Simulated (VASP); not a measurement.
# NiO (Fm-3m) in VASP: single point with PBE+U

Aim: the single point of NiO with PBE+U.

Everything below comes from runs of VASP 6.6.1. Logs are shortened: lines on timing, memory, paths and dates and some standing lists are left out, and cuts for length are marked.

### Step 1. The cell of the first run

The structure is cubic, space group Fm-3m (No. 225). The conventional cell has a = 4.194 Å, b = 4.194 Å, c = 4.194 Å, α = 90.00°, β = 90.00°, γ = 90.00°. Within 2.8 Å of Ni (site symmetry m-3m) lie 6 O at 2.10 Å. O (site symmetry m-3m) has 6 Ni at 2.10 Å within 2.8 Å.

### Step 2. Single point, PBE+U

The input, INCAR:

```
  PREC = Accurate
  ENCUT = 520
  EDIFF = 1E-6
  ISMEAR = -1
  SIGMA = 0.03
  LREAL = F
  LASPH = T
  NELM = 150
  ALGO = Normal
  ISIF = 2
  LWAVE = F
  LCHARG = F
  LMAXMIX = 4
  LDAU = T
  LDAUTYPE = 2
  LDAUL = 2 -1
  LDAUU = 2.9 0
  LDAUJ = 0 0
  LDAUPRINT = 1
  GGA = PE
  NBANDS = 24
  ISYM = 0
```

The input, KPOINTS:

```
Automatic mesh
0
Gamma
  5 8 7
```

The input, POSCAR:

```
NiO
1.0
   -2.0969500000     -4.1939000000     -2.0969500000
   -2.0969500000      0.0000000000     -2.0969500000
    2.0969500000      0.0000000000     -2.0969500000
Ni O
2 2
Direct
    0.0000000000      0.0000000000      0.0000000000
    0.5000000000      0.0000000000      0.5000000000
    0.0000000000      0.5000000000      0.5000000000
    0.5000000000      0.5000000000      0.0000000000
```

Potentials or basis: VASP PAW PBE potentials, release 64 (Ni, O).

On the command line:

```console
cat potpaw_PBE.64/Ni/POTCAR potpaw_PBE.64/O/POTCAR > POTCAR
mpirun -np 1 vasp_std > vasp.out
```

OUTCAR:

```text
PREC = Accurate
   ENCUT = 520
   EDIFF = 1E-6
   ISMEAR = -1
   LREAL = F
   LASPH = T
   NELM = 150
   ISIF = 2
   GGA = PE
   ISYM = 0

 ion  position               nearest neighbor table
   1  0.000  0.000  0.000-   3 2.10   3 2.10   3 2.10   4 2.10   3 2.10   4 2.10   2 2.97   2 2.97
                             2 2.97   2 2.97   2 2.97   2 2.97   2 2.97   2 2.97
   2  0.500  0.000  0.500-   4 2.10   4 2.10   3 2.10   4 2.10   4 2.10   3 2.10   1 2.97   1 2.97
                             1 2.97   1 2.97   1 2.97   1 2.97   1 2.97   1 2.97
   3  0.000  0.500  0.500-   1 2.10   1 2.10   1 2.10   2 2.10   1 2.10   2 2.10
   4  0.500  0.500  0.000-   2 2.10   2 2.10   1 2.10   2 2.10   2 2.10   1 2.10

IMPORTANT INFORMATION: All symmetrisations will be switched off!
NOSYMM: (Re-)initialisation of all symmetry stuff for point group C_1.

----------------------------------------------------------------------------------------

                                     Primitive cell

  volume of cell :      36.8828

  direct lattice vectors                    reciprocal lattice vectors
    -2.096950000 -4.193900000 -2.096950000     0.000000000 -0.238441546  0.000000000
    -2.096950000  0.000000000 -2.096950000    -0.238441546  0.238441546 -0.238441546
     2.096950000  0.000000000 -2.096950000     0.238441546  0.000000000 -0.238441546

  length of vectors
     5.136457516  2.965535130  2.965535130     0.238441546  0.412992872  0.337207268

  position of ions in fractional coordinates (direct lattice)
     0.000000000  0.000000000  0.000000000
     0.500000000  0.000000000  0.500000000
     0.000000000  0.500000000  0.500000000
     0.500000000  0.500000000  0.000000000

  ion indices of the primitive-cell ions
   primitive index   ion index
                 1           1
                 2           2
                 3           3
                 4           4

----------------------------------------------------------------------------------------

 KPOINTS: Automatic mesh

Automatic generation of k-mesh.
 Grid dimensions read from file:
 generate k-points for:    5    8    7

 Generating k-lattice:

  Cartesian coordinates                     Fractional coordinates (reciprocal lattice)
     0.000000000 -0.047688309  0.000000000     0.200000000  0.000000000  0.000000000
    -0.029805193  0.029805193 -0.029805193     0.000000000  0.125000000  0.000000000
     0.034063078  0.000000000 -0.034063078     0.000000000  0.000000000  0.142857143

  Length of vectors
     0.047688309  0.051624109  0.048172467

  Shift w.r.t. Gamma in fractional coordinates (k-lattice)
     0.000000000  0.000000000  0.000000000

 -----------------------------------------------------------------------------
|                                                                             |
|           W    W    AA    RRRRR   N    N  II  N    N   GGGG   !!!           |
|           W    W   A  A   R    R  NN   N  II  NN   N  G    G  !!!           |
|           W    W  A    A  R    R  N N  N  II  N N  N  G       !!!           |
|           W WW W  AAAAAA  RRRRR   N  N N  II  N  N N  G  GGG   !            |
|           WW  WW  A    A  R   R   N   NN  II  N   NN  G    G                |
|           W    W  A    A  R    R  N    N  II  N    N   GGGG   !!!           |
|                                                                             |
|     Your reciprocal lattice and k-lattice belong to different lattice       |
|     classes:                                                                |
|                                                                             |
|        The reciprocal lattice is simple tetragonal,                         |
|        whereas your k-lattice is simple monoclinic.                         |
|                                                                             |
|     Results are often still useful ...                                      |
|                                                                             |
 -----------------------------------------------------------------------------

 WARNING: IBZKPT: internal override: KBLOWUP is changed to .FALSE.
      ... skipping the blow-up phase ...

 Subroutine IBZKPT returns following result:
 ===========================================

 Found    141 irreducible k-points:

 Following reciprocal coordinates:
            Coordinates               Weight
  0.000000  0.000000  0.000000      1.000000
  0.200000  0.000000  0.000000      2.000000
  0.400000  0.000000  0.000000      2.000000
  0.000000  0.125000  0.000000      2.000000
  0.200000  0.125000  0.000000      2.000000
[... 52 lines left out ...]
   EFERMI =   0.00;   METHOD = LEGACY
   ISMEAR =    -1;   SIGMA  =   0.03  broadening in eV -4-tet -1-fermi 0-gaus
   EFERMI_NEDOS =   21; number of points for ismear=-14 and -15
   IALGO  =     38    algorithm
   IMIX   =      4    mixing-type and parameters
     AMIX     =   0.40;   BMIX     =  1.00
     AMIX_MAG =   1.60;   BMIX_MAG =  1.00
  volume/ion in A,a.u.               =       9.22        62.22
  Fermi-wavevector in a.u.,A,eV,Ry     =   1.561409  2.950636 33.170989  2.437999
  Thomas-Fermi vector in A             =   2.664479
   LORBIT       =      0    0 simple, 1 ext, 2 COOP (PROOUT), +10 PAW based schemes
 LDA+U is selected, type is set to LDAUTYPE =  2
   angular momentum for each species LDAUL =     2   -1
   U (eV)           for each species LDAUU =   2.9  0.0
   J (eV)           for each species LDAUJ =   0.0  0.0
   GGA     = PE    functional components
   LHFCALC =     F    Hartree Fock is set to
   AEXX    =    0.0000 exact exchange contribution
   IVDW    =     0    specifies the selected vdW correction
   LEPSILON=     F    determine dielectric tensor
   LRPA    =     F    only Hartree local field effects (RPA)
 non-spin polarized calculation
  energy-cutoff  :      520.00
  volume of cell :       36.88
 maximum number of plane-waves:      1006
 NGX is ok and might be reduce to    40
   NGX = 19   NGY = 11   NGZ = 11

atom =   1  type =  1  l = 2

 onsite density matrix

spin component  1

  0.9648  0.0004 -0.0001  0.0000 -0.0004
  0.0004  0.9648 -0.0003  0.0000 -0.0003
 -0.0001 -0.0003  0.6638  0.0003  0.0002
  0.0000  0.0000  0.0003  0.9648  0.0005
 -0.0004 -0.0003  0.0002  0.0005  0.6640

spin component  2

  0.9648  0.0004 -0.0001  0.0000 -0.0004
  0.0004  0.9648 -0.0003  0.0000 -0.0003
 -0.0001 -0.0003  0.6638  0.0003  0.0002
  0.0000  0.0000  0.0003  0.9648  0.0005
 -0.0004 -0.0003  0.0002  0.0005  0.6640

 occupancies and eigenvectors

  o =  0.6637  v = -0.0003  0.0003  0.8611  0.0000 -0.5084  0.0000  0.0000  0.0000  0.0000  0.0000      0.0000  0.0000  0.0000  0.0000  0.0000  0.0000  0.0000  0.0000  0.0000  0.0000
  o =  0.6637  v =  0.0000  0.0000  0.0000  0.0000  0.0000 -0.0003  0.0003  0.8611  0.0000 -0.5084      0.0000  0.0000  0.0000  0.0000  0.0000  0.0000  0.0000  0.0000  0.0000  0.0000
  o =  0.6641  v =  0.0000  0.0000  0.0000  0.0000  0.0000  0.0012  0.0012  0.5084 -0.0021  0.8611      0.0000  0.0000  0.0000  0.0000  0.0000  0.0000  0.0000  0.0000  0.0000  0.0000
  o =  0.6641  v =  0.0012  0.0012  0.5084 -0.0021  0.8611  0.0000  0.0000  0.0000  0.0000  0.0000      0.0000  0.0000  0.0000  0.0000  0.0000  0.0000  0.0000  0.0000  0.0000  0.0000
  o =  0.9644  v =  0.7069 -0.7073  0.0003  0.0000 -0.0002  0.0000  0.0000  0.0000  0.0000  0.0000      0.0000  0.0000  0.0000  0.0000  0.0000  0.0000  0.0000  0.0000  0.0000  0.0000
  o =  0.9644  v =  0.0000  0.0000  0.0000  0.0000  0.0000  0.7069 -0.7073  0.0003  0.0000 -0.0002      0.0000  0.0000  0.0000  0.0000  0.0000  0.0000  0.0000  0.0000  0.0000  0.0000
  o =  0.9648  v = -0.0740 -0.0739  0.0011  0.9945  0.0019  0.0000  0.0000  0.0000  0.0000  0.0000      0.0000  0.0000  0.0000  0.0000  0.0000  0.0000  0.0000  0.0000  0.0000  0.0000
  o =  0.9648  v =  0.0000  0.0000  0.0000  0.0000  0.0000 -0.0740 -0.0739  0.0011  0.9945  0.0019      0.0000  0.0000  0.0000  0.0000  0.0000  0.0000  0.0000  0.0000  0.0000  0.0000
  o =  0.9652  v =  0.7035  0.7030 -0.0008  0.1045 -0.0013  0.0000  0.0000  0.0000  0.0000  0.0000      0.0000  0.0000  0.0000  0.0000  0.0000  0.0000  0.0000  0.0000  0.0000  0.0000
  o =  0.9652  v =  0.0000  0.0000  0.0000  0.0000  0.0000  0.7035  0.7030 -0.0008  0.1045 -0.0013      0.0000  0.0000  0.0000  0.0000  0.0000  0.0000  0.0000  0.0000  0.0000  0.0000

atom =   2  type =  1  l = 2

 onsite density matrix

spin component  1

  0.9648  0.0004 -0.0001  0.0000 -0.0004
  0.0004  0.9648 -0.0003  0.0000 -0.0003
 -0.0001 -0.0003  0.6638  0.0003  0.0002
  0.0000  0.0000  0.0003  0.9648  0.0005
 -0.0004 -0.0003  0.0002  0.0005  0.6640

spin component  2

  0.9648  0.0004 -0.0001  0.0000 -0.0004
  0.0004  0.9648 -0.0003  0.0000 -0.0003
 -0.0001 -0.0003  0.6638  0.0003  0.0002
  0.0000  0.0000  0.0003  0.9648  0.0005
 -0.0004 -0.0003  0.0002  0.0005  0.6640

 occupancies and eigenvectors

  o =  0.6637  v = -0.0003  0.0003  0.8615  0.0000 -0.5077  0.0000  0.0000  0.0000  0.0000  0.0000      0.0000  0.0000  0.0000  0.0000  0.0000  0.0000  0.0000  0.0000  0.0000  0.0000
  o =  0.6637  v =  0.0000  0.0000  0.0000  0.0000  0.0000 -0.0003  0.0003  0.8615  0.0000 -0.5077      0.0000  0.0000  0.0000  0.0000  0.0000  0.0000  0.0000  0.0000  0.0000  0.0000
  o =  0.6641  v =  0.0000  0.0000  0.0000  0.0000  0.0000  0.0012  0.0012  0.5077 -0.0021  0.8615      0.0000  0.0000  0.0000  0.0000  0.0000  0.0000  0.0000  0.0000  0.0000  0.0000
  o =  0.6641  v =  0.0012  0.0012  0.5077 -0.0021  0.8615  0.0000  0.0000  0.0000  0.0000  0.0000      0.0000  0.0000  0.0000  0.0000  0.0000  0.0000  0.0000  0.0000  0.0000  0.0000
  o =  0.9644  v =  0.7069 -0.7073  0.0003  0.0000 -0.0002  0.0000  0.0000  0.0000  0.0000  0.0000      0.0000  0.0000  0.0000  0.0000  0.0000  0.0000  0.0000  0.0000  0.0000  0.0000
  o =  0.9644  v =  0.0000  0.0000  0.0000  0.0000  0.0000  0.7069 -0.7073  0.0003  0.0000 -0.0002      0.0000  0.0000  0.0000  0.0000  0.0000  0.0000  0.0000  0.0000  0.0000  0.0000
  o =  0.9648  v = -0.0738 -0.0738  0.0011  0.9945  0.0020  0.0000  0.0000  0.0000  0.0000  0.0000      0.0000  0.0000  0.0000  0.0000  0.0000  0.0000  0.0000  0.0000  0.0000  0.0000
  o =  0.9648  v =  0.0000  0.0000  0.0000  0.0000  0.0000 -0.0738 -0.0738  0.0011  0.9945  0.0020      0.0000  0.0000  0.0000  0.0000  0.0000  0.0000  0.0000  0.0000  0.0000  0.0000
  o =  0.9652  v =  0.7035  0.7030 -0.0008  0.1043 -0.0013  0.0000  0.0000  0.0000  0.0000  0.0000      0.0000  0.0000  0.0000  0.0000  0.0000  0.0000  0.0000  0.0000  0.0000  0.0000
  o =  0.9652  v =  0.0000  0.0000  0.0000  0.0000  0.0000  0.7035  0.7030 -0.0008  0.1043 -0.0013      0.0000  0.0000  0.0000  0.0000  0.0000  0.0000  0.0000  0.0000  0.0000  0.0000

 number of electron      31.9999986 magnetization

 Free energy of the ion-electron system (eV)
  ---------------------------------------------------
  ext. energy  EPLUGINS =         0.00000000
  ---------------------------------------------------
  free energy    TOTEN  =       -19.46494028 eV

  energy without entropy =      -19.45537524  energy(sigma->0) =      -19.46015776

 E-fermi :   7.4473     XC(G=0): -12.5833

 val. band max:        7.4425014119   @ k =  -0.4000   0.3750   0.1429
 cond. band min:       7.4479099691   @ k =  -0.2000   0.0000   0.2857
 fundamental gap:      0.0054085573
 Fermi energy:         7.4472587434

 k-point     1 :       0.0000    0.0000    0.0000
  band No.  band energies     occupation
      1     -12.7310      2.00000
      2     -11.3878      2.00000
      3       0.7919      2.00000
      4       3.2883      2.00000
      5       3.2912      2.00000
      6       3.9097      2.00000
[... 637 lines left out ...]
     23      20.2160      0.00000
     24      22.5316      0.00000

 [... further k-points ...]

------------------------ aborting loop because EDIFF is reached ----------------------------------------

  FORCE on cell =-STRESS in cart. coord.  units (eV):
  Direction    XX          YY          ZZ          XY          YZ          ZX
  --------------------------------------------------------------------------------------
  -------------------------------------------------------------------------------------
  Total       -1.9420767     -1.9967470     -1.9419905     -0.0094206     -0.0094246      0.0268922
  in kB      -84.3631426    -86.7380013    -84.3593980     -0.4092282     -0.4093998      1.1681862
  external PRESSURE =     -85.1535140 kB  Pullay stress =       0.0000000 kB

 VOLUME and BASIS-vectors are now :
 -----------------------------------------------------------------------------
  energy-cutoff  :      520.00
  volume of cell :       36.88
      direct lattice vectors                 reciprocal lattice vectors
    -2.096950000 -4.193900000 -2.096950000     0.000000000 -0.238441546  0.000000000
    -2.096950000  0.000000000 -2.096950000    -0.238441546  0.238441546 -0.238441546
     2.096950000  0.000000000 -2.096950000     0.238441546  0.000000000 -0.238441546

 POSITION                                       TOTAL-FORCE (eV/Angst)
 -----------------------------------------------------------------------------------
      0.00000      0.00000      0.00000         0.000000      0.000001      0.000000
      0.00000     -2.09695     -2.09695         0.000000      0.000002     -0.000003
      0.00000      0.00000     -2.09695         0.000009     -0.000002     -0.000004
     -2.09695     -2.09695     -2.09695        -0.000009     -0.000001      0.000007
 -----------------------------------------------------------------------------------
    total drift:                               -0.000002     -0.000004      0.000004

  FREE ENERGIE OF THE ION-ELECTRON SYSTEM (eV)
  ---------------------------------------------------
  free  energy   TOTEN  =       -19.4649402755 eV

  energy  without entropy=      -19.4553752394  energy(sigma->0) =      -19.46015776
```

It took 92 s on 1 thread of Intel Xeon Platinum 8488C (Sapphire Rapids), shared host; peak memory 0.23 GiB.

What came out:

| Property | Result |
| --- | --- |
| Free energy | -19.4649 eV |
| Pressure | -8.5 GPa |
| Band gap on the k mesh | zero (bands 16 and 17 overlap by 2.42 eV) |

Eigenvalues of the final occupation matrices:
| site | spin | trace | eigenvalues |
| --- | --- | --- | --- |
| site 1 d | 1 | 4.22 | 0.66 0.66 0.96 0.96 0.97 |
| site 1 d | 2 | 4.22 | 0.66 0.66 0.96 0.96 0.97 |
| site 2 d | 1 | 4.22 | 0.66 0.66 0.96 0.96 0.97 |
| site 2 d | 2 | 4.22 | 0.66 0.66 0.96 0.96 0.97 |

Caveat: the cell stands under tension; the run has no spin polarisation; U without spin polarisation on a metal has little footing. Spin polarisation is off, so any magnetic state and its effect on volume and gap are missing.
